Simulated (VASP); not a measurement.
CuO:

```
CELL_PARAMETERS angstrom
2.34465 -1.71340 0.00000
2.34465 1.71340 0.00000
-0.86055 0.00000 5.05944
ATOMIC_POSITIONS crystal
Cu 0.00320 0.49680 0.00000
Cu 0.49680 0.00320 0.50000
O 0.57140 0.40560 0.25370
O 0.40560 0.57140 0.75370
```

Base run:

* Program: VASP 6.6.1
* Functional: PBE
* Potentials or basis: VASP PAW PBE potentials, release 64 (Cu, O)
* Cutoff: 600 eV
* k mesh: 7 × 7 × 4
* Occupations: gaussian, width 0.05 eV
* Spin: collinear spin, ferromagnetic start
* Starting moments: [0.48, 0.48, 0.25, 0.25] μB
* Hubbard terms: Cu d U = 3.0 eV

Its results: pressure 5.4 GPa; net moment 1.95 μB per cell; site moments Cu +0.63; O +0.30 μB; largest force 0.814 eV/Å.

Problem. The run is repeated on the same cell with these changes: spin from collinear spin, ferromagnetic start to collinear spin; moments at the start from [0.48, 0.48, 0.25, 0.25] to [0.5, -0.5, 0.0, 0.0]. What comes out?

Solution. Pressure 4.6 GPa; net moment 0.00 μB per cell; site moments Cu +0.53, -0.53; O -0.00, +0.00 μB; largest force 0.774 eV/Å.

Caveats: the cell stands under pressure.

Of two timed runs behind this (PBE+U single point; inputs of 4 atoms), the shorter took 5.3 min of wall time and the longer 6.2 min, on one MPI rank of virtual AMD Turin. Launch command: `mpirun -np 1 vasp_std > vasp.out`. The hosts were shared with other jobs, which can slow a run.
